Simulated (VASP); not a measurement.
Input of a VASP 6.6.1 run:

INCAR

```
PREC     = Accurate       # precision mode
ENCUT    = 500            # plane-wave cutoff, eV
EDIFF    = 1E-6           # SCF threshold, eV
ISMEAR   = 0              # smearing method
SIGMA    = 0.01           # smearing width, eV
LREAL    = F              # projectors in reciprocal space
LASPH    = T              # aspherical terms in the spheres
NELM     = 120            # most SCF steps
ALGO     = Normal         # electronic algorithm
ISIF     = 2              # what is computed and relaxed
LWAVE    = F              # write WAVECAR
LCHARG   = F              # write CHGCAR
GGA      = PE             # functional
NBANDS   = 15             # bands
GGA_COMPAT= F
```

Contents of KPOINTS:

```
Automatic mesh
0
Gamma
  3 3 3
```

Contents of POSCAR:

```
SrTe
1.0
    4.0789690153      0.0000000000      0.0000000000
    0.0000000000      4.0789690153      0.0000000000
    0.0000000000      0.0000000000      4.0789690153
Sr Te
1 1
Direct
    0.0000000000      0.0000000000      0.0000000000
    0.5000000000      0.5000000000      0.5000000000
```

Potentials or basis: VASP PAW PBE potentials, release 64 (Sr_sv, Te).

Command:

```sh
$ cat potpaw_PBE.64/Sr_sv/POTCAR potpaw_PBE.64/Te/POTCAR > POTCAR
$ mpirun -np 1 vasp_std > vasp.out
```

Task: What does it give for the pressure?

Result: 0.9 GPa.

Task: Estimate the band gap on the k mesh.

Result: 1.35 eV (least direct gap 1.59 eV).

Caveat: the k points lie up to 0.51 Å⁻¹ apart; the structure was generated, so it needn't be the stable form of SrTe; spin-orbit coupling is left out, which moves the levels of the heavy elements; an odd mesh through Γ misses points on the zone boundary, where band edges can lie.

Timing: the PBE single point behind this (2 atoms in its input) needed 14 s of wall time on one MPI rank of Intel Xeon 8259CL. The host was shared with other jobs.
